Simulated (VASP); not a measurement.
Runs of VASP 6.6.1 on C. The structure is that of space group P6_3/mmc (No. 194), or close to it. The cells are those of the table. 

| cell | gap on the mesh (eV) | pressure (GPa) | largest force (eV/Å) |
| --- | --- | --- | --- |
| a = 2.550, b = 2.550, c = 11.677 Å, angles 90.0, 90.0, 120.0°, 12 atoms | 3.59 | (b) | 0.78 |
| a = 2.492, b = 2.492, c = 12.906 Å, angles 90.0, 90.0, 120.0°, 12 atoms | 4.21 | -18.8 | 0.14 |
| a = 2.550, b = 2.550, c = 12.292 Å, angles 90.0, 90.0, 120.0°, 12 atoms | 4.18 | -18.6 | 0.10 |
| a = 2.492, b = 2.492, c = 11.882 Å, angles 90.0, 90.0, 120.0°, 12 atoms | (a) | 18.8 | 0.33 |

Alike in all rows: task single point; level LDA; potentials or basis VASP PAW LDA potentials, release 64 (C_h); no spin polarisation; k mesh 12 × 12 × 2; cutoff (eV) 1300; smearing gaussian 0.05 eV.

**Question.** Estimate the missing entries.

**Answer.** (a) 4.25; (b) 7.2.

Caveats: the stress differs along the axes, from -26 to 74 GPa (at least some runs); the stress differs along the axes, from -54 to -1 GPa (at least some runs); the stress differs along the axes, from -27 to -1 GPa (at least some runs); the stress differs along the axes, from 3 to 51 GPa (at least some runs).

A k mesh can miss the band edges.

Timing: 4 timed runs behind this (LDA single point; inputs of 12 atoms) took 3.3 to 13 min of wall time each, on one MPI rank of various AMD EPYC and Intel Xeon processors. Launch command: `mpirun -np 1 vasp_std > vasp.out`. The hosts were shared with other jobs, which can slow a run.
